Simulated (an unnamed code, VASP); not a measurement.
## Two plane-wave programs on LuPt3

Contents of POSCAR:

```
LuPt3
1.0
    4.0270000000      0.0000000000      0.0000000000
    0.0000000000      4.0270000000      0.0000000000
    0.0000000000      0.0000000000      4.0270000000
Lu Pt
1 3
Direct
    0.0000000000      0.0000000000      0.0000000000
    0.0000000000      0.5000000000      0.5000000000
    0.5000000000      0.0000000000      0.5000000000
    0.5000000000      0.5000000000      0.0000000000
```

Contents of INCAR.step1:

```
PREC = Accurate ; ENCUT = 600
ISMEAR = -1 ; SIGMA = 0.1
LREAL = False ; LASPH = True
NELM = 80 ; GGA = PE
ALGO = Normal ; EDIFF = 1E-4
LWAVE = True ; LCHARG = False
```

The input INCAR.step2:

```
PREC = Accurate ; ENCUT = 600
EDIFF = 1E-6 ; ISMEAR = -1
SIGMA = 0.1 ; LREAL = False
LASPH = True ; NELM = 80
ALGO = Normal ; ISIF = 3
LWAVE = False ; LCHARG = False
METAGGA = R2SCAN ; LMIXTAU = True
IBRION = 2 ; NSW = 80
EDIFFG = -0.01 ; ISTART = 1
```

File KPOINTS:

```
regular mesh
0
Gamma
  8 8 8
```

Input for the unnamed code:

```yaml
crystal:
  lattice:
    - [4.027, 0.0, 0.0]
    - [0.0, 4.027, 0.0]
    - [0.0, 0.0, 4.027]
  atoms:
    - { symbol: Lu, position: [0.0, 0.0, 0.0] }
    - { symbol: Pt, position: [0.0, 0.5, 0.5] }
    - { symbol: Pt, position: [0.5, 0.0, 0.5] }
    - { symbol: Pt, position: [0.5, 0.5, 0.0] }
  symmetry: { tolerance: 0.0003 }
hamiltonian:
  xc: r2scan
  pseudopotentials: { kind: paw, paw: { folder: soft_1 } }
basis:
  ecutwfc: 500
magnetization:
  spin_polarized: false
scf:
  occupations: { method: fermi_dirac, width: 0.1 }
kpoints:
  mp_grid: { grid: [8, 8, 8], shift: [0, 0, 0] }
output:
  forces: true
  stress: true
  eigenvalues: true
relax:
  max_steps: 60
  cell: {}
```

Alike in both runs: task relaxation of cell and atoms; functional r2SCAN; k mesh 8 × 8 × 8; occupations fermi-dirac, width 0.1 eV; no spin polarisation.

|  | VASP | unnamed code |
| --- | --- | --- |
| version | VASP 6.6.1 | unnamed code |
| potentials or method | VASP PAW PBE potentials, release 64 (Lu, Pt) | PAW plane waves |
| plane-wave cutoff (eV) | 600 | 500 |
| valence electrons in the cell | 55 | 79 |

The unnamed code gave:

| Item | Value |
| --- | --- |
| gap on the k mesh at the Fermi level, each at its own relaxed structure (eV) | none |
| relaxed volume (Å³/atom) | 16.65 |
| relaxed length of the cell vector where the two differ most in proportion (Å) | 4.053 |

Problem. What did VASP give for the same quantities?

Solution. gap on the k mesh at the Fermi level, each at its own relaxed structure (eV): none; relaxed volume (Å³/atom): 16.73; relaxed length of the cell vector where the two differ most in proportion (Å): 4.060.

VASP's potentials were made for PBE, not for r2SCAN. A gap of «none» marks a metal or a gap that the smearing closes. VASP's potentials hold 55 valence electrons a cell and the unnamed code's 79, so a difference there can come from the potentials and not from the codes.

Spin-orbit coupling is off throughout.

Run times:

- unnamed code: 16 s of wall time on 2 threads of an AMD EPYC 9R45 (Zen 5), started by `dft run input.yaml --threads 2 --pin off --max-ram 5632MiB --backend cpu --events-out ev --progress --plain --runs-dir out`.

Each run was timed once on a shared host, so it is rough. The unnamed code's time covers its whole relaxation, of 5 steps. The unnamed code was a development build.
